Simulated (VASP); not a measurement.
# Si (Fd-3m) in VASP: notebook, part 2 of 2

VASP 6.6.1. The steps go on from the part before.

## 4. Single point, PBE+D3(BJ)

INCAR reads:

```
SYSTEM = Si
PREC = Accurate ; ENCUT = 500
EDIFF = 1E-6 ; ISMEAR = 0
SIGMA = 0.02 ; LREAL = .False.
LASPH = .True. ; NELM = 120
ALGO = Normal ; ISIF = 2
LWAVE = .False. ; LCHARG = .False.
GGA = PE ; IVDW = 12
NBANDS = 11 ; GGA_COMPAT = .False.
```

KPOINTS reads:

```
Automatic mesh
0
Gamma
  10 10 10
  0 0 0
```

POSCAR reads:

```
Si
1.0
    0.0000000000      2.7105460863      2.7105460863
    2.7105460863      0.0000000000      2.7105460863
    2.7105460863      2.7105460863      0.0000000000
Si
2
Direct
    0.0000000000      0.0000000000      0.0000000000
    0.2500000000      0.2500000000      0.2500000000
```

Potentials or basis: VASP PAW PBE potentials, release 64 (Si).

Launch:

```bash
cat potpaw_PBE.64/Si/POTCAR > POTCAR
mpirun -np 1 vasp_std > vasp.out
```

OUTCAR:

```text
SYSTEM = Si
   PREC = Accurate
   ENCUT = 500
   EDIFF = 1E-6
   ISMEAR = 0
   LREAL = .False.
   LASPH = .True.
   NELM = 120
   ISIF = 2
   GGA = PE
   IVDW = 12
 IVDW          = 12

 ion  position               nearest neighbor table
   1  0.000  0.000  0.000-   2 2.35   2 2.35   2 2.35   2 2.35
   2  0.250  0.250  0.250-   1 2.35   1 2.35   1 2.35   1 2.35

  LATTYP: Found a face centered cubic cell.
 ALAT       =     5.4210921726

  Lattice vectors:

 A1 = (   0.0000000000,   2.7105460863,   2.7105460863)
 A2 = (   2.7105460863,   0.0000000000,   2.7105460863)
 A3 = (   2.7105460863,   2.7105460863,   0.0000000000)

Analysis of symmetry for initial positions (statically):
=====================================================================
 Subroutine PRICEL returns:
 Original cell was already a primitive cell.

 Routine SETGRP: Setting up the symmetry group for a
 face centered cubic supercell.

 Subroutine GETGRP returns: Found 48 space group operations
 (whereof 24 operations were pure point group operations)
 out of a pool of 48 trial point group operations.

The static configuration has the point symmetry T_d .
 The point group associated with its full space group is O_h .

Analysis of symmetry for dynamics (positions and initial velocities):
=====================================================================
 Subroutine PRICEL returns:
 Original cell was already a primitive cell.

 Routine SETGRP: Setting up the symmetry group for a
 face centered cubic supercell.

 Subroutine GETGRP returns: Found 48 space group operations
 (whereof 24 operations were pure point group operations)
 out of a pool of 48 trial point group operations.

The dynamic configuration has the point symmetry T_d .
 The point group associated with its full space group is O_h .

 Subroutine INISYM returns: Found 48 space group operations
 (whereof 24 operations are pure point group operations),
 and found     1 'primitive' translations

----------------------------------------------------------------------------------------

                                     Primitive cell

  volume of cell :      39.8291

  direct lattice vectors                    reciprocal lattice vectors
     0.000000000  2.710546086  2.710546086    -0.184464674  0.184464674  0.184464674
     2.710546086  0.000000000  2.710546086     0.184464674 -0.184464674  0.184464674
     2.710546086  2.710546086  0.000000000     0.184464674  0.184464674 -0.184464674

  length of vectors
     3.833291037  3.833291037  3.833291037     0.319502187  0.319502187  0.319502187

  position of ions in fractional coordinates (direct lattice)
     0.000000000  0.000000000  0.000000000
     0.250000000  0.250000000  0.250000000

  ion indices of the primitive-cell ions
   primitive index   ion index
                 1           1
                 2           2

----------------------------------------------------------------------------------------

 KPOINTS: Automatic mesh

Automatic generation of k-mesh.
 Grid dimensions read from file:
 generate k-points for:   10   10   10

 Generating k-lattice:
[... 22 lines left out ...]
  0.300000  0.000000  0.000000      8.000000
  0.400000  0.000000  0.000000      8.000000
  0.500000  0.000000  0.000000      4.000000
[... 16 lines left out ...]
  0.300000  0.300000  0.000000      6.000000
  0.400000  0.300000  0.000000     24.000000
 [... further k-points ...]
   k-points           NKPTS =     47   k-points in BZ     NKDIM =     47   number of bands    NBANDS=     11
   number of dos      NEDOS =    301   number of ions     NIONS =      2
   total plane-waves  NPLWV =  21952
   dimension x,y,z NGX =    28 NGY =   28 NGZ =   28
   dimension x,y,z NGXF=    56 NGYF=   56 NGZF=   56
   ions per type =               2
   NGX,Y,Z   is equivalent  to a cutoff of  12.14, 12.14, 12.14 a.u.
   NGXF,Y,Z  is equivalent  to a cutoff of  24.29, 24.29, 24.29 a.u.
 SYSTEM =  Si
   PREC   = accura    normal or accurate (medium, high low for compatibility)
   ISTART =      0    job   : 0-new  1-cont  2-samecut
   ICHARG =      2    charge: 1-file 2-atom 10-const
   ISPIN  =      1    spin polarized calculation?
   LNONCOLLINEAR =      F non collinear calculations
   LSORBIT =      F    spin-orbit coupling
   LASPH  =      T    aspherical Exc in radial PAW
   ENCUT  =  500.0 eV  36.75 Ry    6.06 a.u.   6.99  6.99  6.99*2*pi/ulx,y,z
   NELM   =    120;   NELMIN=  2; NELMDL= -5     # of ELM steps
   EDIFF  = 0.1E-05   stopping-criterion for ELM
   LREAL  =      F    real-space projection
   EDIFFG = 0.1E-04   stopping-criterion for IOM
   NSW    =      0    number of steps for IOM
   IBRION =     -1    ionic relax: 0-MD 1-quasi-New 2-CG
   NFREE  =      0    steps in history (QN), initial steepest desc. (CG)
   ISIF   =      2    stress and relaxation
   ISYM   =      2    0-nonsym 1-usesym 2-fastsym
   POTIM  = 0.5000    time-step for ionic-motion
   TEBEG  =    0.0;   TEEND  =   0.0 temperature during run
   PSTRESS=    0.0 pullay stress
   NELECT =       8.0000    total number of electrons
   NUPDOWN=      -1.0000    fix difference up-down
   EMIN   =  10.00;   EMAX   =-10.00  energy-range for DOS
   EFERMI =   0.00;   METHOD = LEGACY
   ISMEAR =     0;   SIGMA  =   0.02  broadening in eV -4-tet -1-fermi 0-gaus
   EFERMI_NEDOS =   21; number of points for ismear=-14 and -15
   IALGO  =     38    algorithm
   IMIX   =      4    mixing-type and parameters
     AMIX     =   0.40;   BMIX     =  1.00
     AMIX_MAG =   1.60;   BMIX_MAG =  1.00
  volume/ion in A,a.u.               =      19.91       134.39
  Fermi-wavevector in a.u.,A,eV,Ry     =   0.958749  1.811772 12.506457  0.919199
  Thomas-Fermi vector in A             =   2.087883
   LORBIT       =      0    0 simple, 1 ext, 2 COOP (PROOUT), +10 PAW based schemes
   GGA     = PE    functional components
   LHFCALC =     F    Hartree Fock is set to
   AEXX    =    0.0000 exact exchange contribution
   IVDW    =    12    specifies the selected vdW correction
   LEPSILON=     F    determine dielectric tensor
   LRPA    =     F    only Hartree local field effects (RPA)
 non-spin polarized calculation
 Gauss-broadening in eV      SIGMA  =   0.02
  energy-cutoff  :      500.00
  volume of cell :       39.83
 maximum number of plane-waves:      1031
   NGX = 13   NGY = 13   NGZ = 13

 number of electron       8.0000001 magnetization

 Free energy of the ion-electron system (eV)
  ---------------------------------------------------
  ext. energy  EPLUGINS =         0.00000000
  ---------------------------------------------------
  free energy    TOTEN  =       -10.84119978 eV

  energy without entropy =      -10.84119978  energy(sigma->0) =      -10.84119978

 E-fermi :   6.0300     XC(G=0):  -9.4300

 val. band max:        5.8796932573   @ k =   0.0000   0.0000   0.0000
 cond. band min:       6.4521000180   @ k =   0.4000   0.4000   0.0000
 fundamental gap:      0.5724067607
 Fermi energy:         6.0300216508

 k-point     1 :       0.0000    0.0000    0.0000
  band No.  band energies     occupation
      1      -6.1143      2.00000
      2       5.8797      2.00000
      3       5.8797      2.00000
      4       5.8797      2.00000
      5       8.4476      0.00000
      6       8.4476      0.00000
      7       8.4476      0.00000
      8       9.3149      0.00000
      9      13.6025      0.00000
     10      13.6025      0.00000
     11      13.8604      0.00000
[... 309 lines left out ...]
 k-point    24 :       0.4000    0.3000    0.0000
  band No.  band energies     occupation
      1      -3.9419      2.00000
      2       0.4553      2.00000
      3       3.0115      2.00000
      4       3.4360      2.00000
      5       6.9241      0.00000
      6       8.1197      0.00000
      7      12.8630      0.00000
      8      12.9710      0.00000
      9      16.3665      0.00000
     10      16.7163      0.00000
     11      18.0784      0.00000

 [... further k-points ...]

------------------------ aborting loop because EDIFF is reached ----------------------------------------

 Edisp (eV)   -0.63163

 E8    (eV) :    -0.2619

  FORCE on cell =-STRESS in cart. coord.  units (eV):
  Direction    XX          YY          ZZ          XY          YZ          ZX
  --------------------------------------------------------------------------------------
  -------------------------------------------------------------------------------------
  Total      -0.01443    -0.01443    -0.01443     0.00000     0.00000     0.00000
  in kB      -0.58029    -0.58029    -0.58029     0.00000     0.00000     0.00000
  external pressure =       -0.58 kB  Pullay stress =        0.00 kB

 VOLUME and BASIS-vectors are now :
 -----------------------------------------------------------------------------
  energy-cutoff  :      500.00
  volume of cell :       39.83
      direct lattice vectors                 reciprocal lattice vectors
     0.000000000  2.710546086  2.710546086    -0.184464674  0.184464674  0.184464674
     2.710546086  0.000000000  2.710546086     0.184464674 -0.184464674  0.184464674
     2.710546086  2.710546086  0.000000000     0.184464674  0.184464674 -0.184464674

 POSITION                                       TOTAL-FORCE (eV/Angst)
 -----------------------------------------------------------------------------------
      0.00000      0.00000      0.00000         0.000000      0.000000      0.000000
      1.35527      1.35527      1.35527        -0.000000     -0.000000     -0.000000
 -----------------------------------------------------------------------------------
    total drift:                                0.000000      0.000000     -0.000000

  FREE ENERGIE OF THE ION-ELECTRON SYSTEM (eV)
  ---------------------------------------------------
  free  energy   TOTEN  =       -11.4728341563 eV

  energy  without entropy=      -11.4728341563  energy(sigma->0) =      -11.47283416
```

OSZICAR:

```text
N       E                     dE             d eps       ncg     rms          rms(c)
DAV:   1     0.615478482575E+01    0.61548E+01   -0.31989E+03  1034   0.551E+02
DAV:   2    -0.104801394028E+02   -0.16635E+02   -0.15875E+02  1328   0.820E+01
DAV:   3    -0.110200603927E+02   -0.53992E+00   -0.53806E+00  1325   0.126E+01
DAV:   4    -0.110244988764E+02   -0.44385E-02   -0.44379E-02  1186   0.143E+00
DAV:   5    -0.110245424867E+02   -0.43610E-04   -0.43609E-04  1349   0.136E-01    0.492E+00
DAV:   6    -0.108974553510E+02    0.12709E+00   -0.73054E-02  1163   0.111E+00    0.300E+00
DAV:   7    -0.108397253728E+02    0.57730E-01   -0.13977E-01  1180   0.165E+00    0.189E-01
DAV:   8    -0.108409722899E+02   -0.12469E-02   -0.60545E-03  1190   0.420E-01    0.815E-02
DAV:   9    -0.108411738728E+02   -0.20158E-03   -0.19171E-04  1255   0.851E-02    0.600E-02
DAV:  10    -0.108411992488E+02   -0.25376E-04   -0.21989E-05  1228   0.270E-02    0.585E-03
DAV:  11    -0.108411997825E+02   -0.53374E-06   -0.20406E-06  1257   0.742E-03
   1 F= -.11472834E+02 E0= -.11472834E+02  d E =-.984948E-29
```

stdout:

```text
POSCAR found type information on POSCAR Si
 POSCAR found :  1 types and       2 ions
 scaLAPACK will be used
 LDA part: xc-table for (Slater+PW92), standard interpolation
 POSCAR, INCAR and KPOINTS ok, starting setup
 FFT: planning ... GRIDC
 FFT: planning ... GRID_SOFT
 FFT: planning ... GRID
 WAVECAR not read
 entering main loop
```

Run time: 7.8 s. Hardware: 1 thread of Intel Xeon 8481C, shared host; peak memory 0.16 GiB.

What came out:

```
Free energy                : -11.4728 eV
Pressure                   : -0.1 GPa
Band gap on the k mesh     : 0.57 eV (least direct gap 2.57 eV)
Dispersion energy per atom : -0.316 eV
```

Levels at points of the mesh, in eV from the valence-band top:
| k point | band 1 | band 2 | band 3 | band 4 | band 5 | band 6 | band 7 | band 8 |
| --- | --- | --- | --- | --- | --- | --- | --- | --- |
| (0.00, 0.00, 0.00) | -11.99 | 0.00 | 0.00 | 0.00 | 2.57 | 2.57 | 2.57 | 3.44 |
| (0.50, 0.00, 0.00) | -9.65 | -6.99 | -1.20 | -1.20 | 1.56 | 3.34 | 3.34 | 7.74 |
| (0.50, 0.50, 0.00) | -7.83 | -7.83 | -2.86 | -2.86 | 0.70 | 0.70 | 10.16 | 10.16 |

## 5. Relaxation of cell and atoms, PBE+D3(BJ)

INCAR reads:

```
SYSTEM = Si
ALGO     = Normal         ! electronic algorithm
EDIFF    = 1E-7           ! SCF threshold, eV
EDIFFG   = -0.002         ! ionic threshold
ENCUT    = 500            ! plane-wave cutoff, eV
GGA      = PE             ! functional
GGA_COMPAT= .FALSE.      
IBRION   = 2              ! ionic algorithm
ISIF     = 3              ! what is computed and relaxed
ISMEAR   = 0              ! smearing method
IVDW     = 12             ! dispersion correction
LASPH    = .TRUE.         ! aspherical terms in the spheres
LCHARG   = .FALSE.        ! write CHGCAR
LREAL    = .FALSE.        ! projectors in reciprocal space
LWAVE    = .FALSE.        ! write WAVECAR
NELM     = 120            ! most SCF steps
NELMIN   = 4            
NSW      = 100            ! ionic steps
PREC     = Accurate       ! precision mode
SIGMA    = 0.02           ! smearing width, eV
```

KPOINTS reads:

```
k-points
0
G
  12 12 12
  0 0 0
```

POSCAR is that of step 4.

Launch:

```bash
cat potpaw_PBE.64/Si/POTCAR > POTCAR
mpirun -np 1 vasp_std > vasp.out
```

Run time: 21 s. Hardware: 1 thread of Intel Xeon 8481C, shared host; peak memory 0.17 GiB.

It converged, with:

```yaml
Free_energy: -11.4734 eV
Relaxed_volume: 19.90 Å³/atom
Relaxed_cell: a = 3.832 Å, b = 3.832 Å, c = 3.832 Å, α = 60.00°, β = 60.00°, γ = 60.00°
Space_group_after_relaxing_to_0.1_Å: Fd-3m (No. 227)
Energy_gained_by_relaxing: 0.0 meV/atom
Ionic_steps: 3
Pressure_after_relaxing: 0.0 GPa
Band_gap_on_the_k_mesh: 0.56 eV (least direct gap 2.57 eV)
Dispersion_energy_per_atom: -0.316 eV
```

Final structure:
```cif
data_structure
_symmetry_space_group_name_H-M 'P 1'
_symmetry_Int_Tables_number 1
_cell_length_a 3.8323
_cell_length_b 3.8323
_cell_length_c 3.8323
_cell_angle_alpha 60.000
_cell_angle_beta 60.000
_cell_angle_gamma 60.000
_cell_volume 39.80
loop_
_atom_site_label
_atom_site_type_symbol
_atom_site_fract_x
_atom_site_fract_y
_atom_site_fract_z
_atom_site_occupancy
Si1 Si 0.00000 0.00000 0.00000 1
Si2 Si 0.25000 0.25000 0.25000 1
```

Levels at points of the mesh, in eV from the valence-band top:
```
           k point  band 1  band 2  band 3  band 4  band 5  band 6  band 7  band 8
(0.00, 0.00, 0.00)  -12.00    0.00    0.00    0.00    2.57    2.57    2.57    3.44
(0.50, 0.00, 0.00)   -9.65   -6.99   -1.20   -1.20    1.56    3.34    3.34    7.74
(0.50, 0.50, 0.00)   -7.83   -7.83   -2.86   -2.86    0.70    0.70   10.17   10.17
```

A k mesh can miss the band edges.

## 6. Relaxation of cell and atoms, PBE+D3(BJ)

This run uses another cell than the first one, of 20.12 Å³/atom.

INCAR reads:

```
SYSTEM = Si
PREC = Accurate
ENCUT = 500
EDIFF = 1E-7
ISMEAR = 0
SIGMA = 0.02
LREAL = .False.
LASPH = .True.
NELM = 120
ALGO = Normal
ISIF = 3
LWAVE = .False.
LCHARG = .False.
GGA = PE
IVDW = 12
IBRION = 2
NSW = 100
EDIFFG = -0.002
GGA_COMPAT = .False.
NELMIN = 4
```

KPOINTS reads:

```
regular mesh
0
Gamma
  10 10 10
  0 0 0
```

POSCAR reads:

```
Si
1.0
    0.0000000000      2.7200000000      2.7200000000
    2.7200000000      0.0000000000      2.7200000000
    2.7200000000      2.7200000000      0.0000000000
Si
2
Direct
    0.0000000000      0.0000000000      0.0000000000
    0.2500000000      0.2500000000      0.2500000000
```

Potentials or basis: VASP PAW PBE potentials, release 64 (Si).

Launch:

```bash
cat potpaw_PBE.64/Si/POTCAR > POTCAR
mpirun -np 1 vasp_std > vasp.out
```

Run time: 27 s. Hardware: 1 thread of Intel Xeon 8481C, shared host; peak memory 0.16 GiB.

The run converged. Its results:

| Property | Result |
| --- | --- |
| Free energy | -11.4729 eV |
| Relaxed volume | 19.90 Å³/atom |
| Relaxed cell | a = 3.832 Å, b = 3.832 Å, c = 3.832 Å, α = 60.00°, β = 60.00°, γ = 60.00° |
| Space group after relaxing (to 0.1 Å) | Fd-3m (No. 227) |
| Energy gained by relaxing | 0.7 meV/atom |
| Ionic steps | 3 |
| Pressure after relaxing | 0.0 GPa |
| Band gap on the k mesh | 0.57 eV (least direct gap 2.57 eV) |
| Dispersion energy per atom | -0.316 eV |

Step by step:
| step | energy change (eV) | largest force (eV/Å) | pressure (GPa) | volume (Å³) |
| --- | --- | --- | --- | --- |
| 1 | 0.0000 | 0.0000 | -1.00 | 40.25 |
| 2 | -0.0009 | 0.0000 | 0.66 | 39.52 |
| 3 | -0.0014 | 0.0000 | 0.01 | 39.80 |

Final structure:
```xyz
2
Lattice="0.0000 2.7099 2.7099 2.7099 0.0000 2.7099 2.7099 2.7099 0.0000" Properties=species:S:1:pos:R:3 pbc="T T T"
Si    0.0000    0.0000    0.0000
Si    1.3549    1.3549    1.3549
```

Levels at points of the mesh, in eV from the valence-band top:
| k point | band 1 | band 2 | band 3 | band 4 | band 5 | band 6 | band 7 | band 8 |
| --- | --- | --- | --- | --- | --- | --- | --- | --- |
| (0.00, 0.00, 0.00) | -12.00 | 0.00 | 0.00 | 0.00 | 2.57 | 2.57 | 2.57 | 3.44 |
| (0.50, 0.00, 0.00) | -9.65 | -6.99 | -1.20 | -1.20 | 1.56 | 3.34 | 3.34 | 7.74 |
| (0.50, 0.50, 0.00) | -7.83 | -7.83 | -2.86 | -2.86 | 0.70 | 0.70 | 10.17 | 10.17 |

A k mesh can miss the band edges.

## 7. The runs side by side

```csv
task,cell,k mesh,gap on the mesh (eV),pressure (GPa),relaxed volume (Å³/atom)
single point,"a = 3.833 Å, angles 60.0°, 2 atoms",12 × 12 × 12,0.56,-0.1,-
single point,"a = 3.833 Å, angles 60.0°, 2 atoms",10 × 10 × 10,0.57,-0.1,-
relaxation of cell and atoms,"relaxed from a = 3.833 Å, angles 60.0°, 2 atoms",12 × 12 × 12,0.56,0.0,19.90
relaxation of cell and atoms,"relaxed from a = 3.847 Å, angles 60.0°, 2 atoms",10 × 10 × 10,0.57,0.0,19.90
```

Alike in all rows: level PBE+D3(BJ); potentials or basis VASP PAW PBE potentials, release 64 (Si); no spin polarisation; cutoff (eV) 500; smearing gaussian 0.02 eV.

Absolute energies hang on the potentials; compare differences alone.
